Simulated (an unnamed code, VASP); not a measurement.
One calculation of AlCu, two programs

```
Al Cu
1.0
     2.95600    0.00000    0.00000
     0.00000    2.95600    0.00000
     0.00000    0.00000    2.95600
Al Cu
1 1
Direct
  0.96110 0.00000 0.00000
  0.51652 0.50000 0.50000
```

Change from the starting cell: mode 4 frozen in at -0.115 Å, equal normal strain along x, y and z +0.0000.

Alike in both runs: task single point; functional PBEsol; k mesh 16 × 16 × 16; occupations gaussian, width 0.15 eV; no spin polarisation.

|  | VASP | unnamed code |
| --- | --- | --- |
| version | VASP 6.6.1 | unnamed code |
| potentials or method | VASP PAW PBE potentials, release 64 (Al, Cu_sv_GW) | scalar-relativistic, plane waves, PAW |
| plane-wave cutoff (eV) | 820 | 520 |
| valence electrons in the cell | 22 | 22 |

VASP gave:

- gap on the k mesh at the Fermi level (eV): none
- pressure (GPa): 0.6
- traceless stress, the component that is largest in VASP (GPa): -0.78
- rms of the force components (eV/Å): 0.424

Problem. What did the unnamed code give for the same quantities?

Solution. gap on the k mesh at the Fermi level (eV): none; pressure (GPa): 1.4; traceless stress, the component that is largest in VASP (GPa): -0.77; rms of the force components (eV/Å): 0.422.

VASP's potentials were made for PBE, not for PBEsol, and the unnamed code warns of the same on its side. Atom by atom the forces differ by 0.002 eV/Å (rms over components). A gap of «none» marks a metal or a gap that the smearing closes. The functional is the same, so the differences come from potentials, cutoffs and numerics.

Cost of the runs:

- unnamed code: 37 s of wall time on 1 thread of an Arm Neoverse N1, started by `dft run input.yaml --threads 1 --pin off --max-ram 2048MiB --backend cpu --events-out ev --progress --plain --runs-dir out`.

Each run was timed once on a host shared with other jobs, which can slow it. A run may also have computed things that aren't shown. The unnamed code was a development build. These times show the scale of the cost.
